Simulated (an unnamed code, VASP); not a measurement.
# Al4Cl: VASP beside the unnamed code

```
CELL_PARAMETERS angstrom
4.48415 0.00000 0.00000
0.00000 4.48415 0.00000
0.00000 0.00000 4.48415
ATOMIC_POSITIONS crystal
Al 0.26849 0.26849 0.26849
Al 0.73151 0.73151 0.26849
Al 0.73151 0.26849 0.73151
Al 0.26849 0.73151 0.73151
Cl 0.00000 0.00000 0.00000
```

Alike in both runs: task relaxation of cell and atoms; functional PBE; k mesh 4 × 4 × 4; occupations gaussian, width 0.1 eV; no spin polarisation.

|  | VASP | unnamed code |
| --- | --- | --- |
| version | VASP 6.6.1 | unnamed code |
| potentials or method | VASP PAW PBE potentials, release 64 (Al, Cl), cutoff 600 eV | scalar-relativistic, plane waves, PAW |
| valence electrons in the cell | 19 | 19 |

The unnamed code gave:

* gap on the k mesh at the Fermi level, each at its own relaxed structure (eV): none
* relaxed volume (Å³/atom): 21.37
* relaxed length of the cell vector where the two differ most in proportion (Å): 4.745

Question: Estimate VASP's values.

Answer: gap on the k mesh at the Fermi level, each at its own relaxed structure (eV): none; relaxed volume (Å³/atom): 21.61; relaxed length of the cell vector where the two differ most in proportion (Å): 4.763.

A gap of «none» marks a metal or a gap that the smearing closes.

Noted on VASP's run: the volume moved by over 15 %.

How long it took:

|  | VASP | unnamed code |
| --- | --- | --- |
| wall time | not given | 17 s |
| run on | 1 core | 1 thread |
| processor | Intel Xeon Platinum 8259CL (Skylake/Cascade Lake) | Intel Xeon at 2.5 GHz (Skylake/Cascade Lake) |
| launch command | `mpirun -np 1 vasp_std > vasp.out` | `dft run input.yaml --threads 1 --pin off --max-ram 2560MiB --backend cpu --events-out ev --progress --plain --runs-dir out` |

Each time is that of a single run on a host shared with other jobs, which can slow it. The unnamed code's time covers its whole relaxation, of 6 steps. The unnamed code was a development build.
